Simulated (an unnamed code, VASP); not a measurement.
**Two plane-wave programs on H**

```xyz
1
Lattice="0.0000 1.7718 1.7718 1.7718 0.0000 1.7718 1.7718 1.7718 0.0000" Properties=species:S:1:pos:R:3 pbc="T T T"
H     0.0000    0.0000    0.0000
```

Alike in both runs: task relaxation of cell and atoms; functional PBE; k mesh 20 × 20 × 20; occupations fermi-dirac, width 0.05 eV; no spin polarisation.

|  | VASP | unnamed code |
| --- | --- | --- |
| version | VASP 6.6.1 | unnamed code |
| potentials or method | VASP PAW PBE potentials, release 64 (H) | PAW with the unnamed code's default frozen-core files, scalar-relativistic |
| plane-wave cutoff (eV) | 600 | 420 |
| valence electrons in the cell | 1 | 1 |

The unnamed code gave:

- relaxed volume (Å³/atom): 2.98
- relaxed cell length with the largest relative difference (Å): 1.615

Q: Which values does VASP return?

A: Relaxed volume (Å³/atom): 2.97; relaxed cell length with the largest relative difference (Å): 1.614.

Noted on VASP's run: the volume moved by over 15 %.

Cost of the runs:

- unnamed code: 8.1 s of wall time on 1 thread of an Arm Neoverse V2, started by `dft run input.yaml --threads 1 --pin off --max-ram 2048MiB --backend cpu --events-out ev --progress --plain --runs-dir out`.

Each run was timed once on a host shared with other jobs, which can slow it. The unnamed code's time covers its whole relaxation, of 13 steps. The unnamed code was a development build. These times show the scale of the cost.
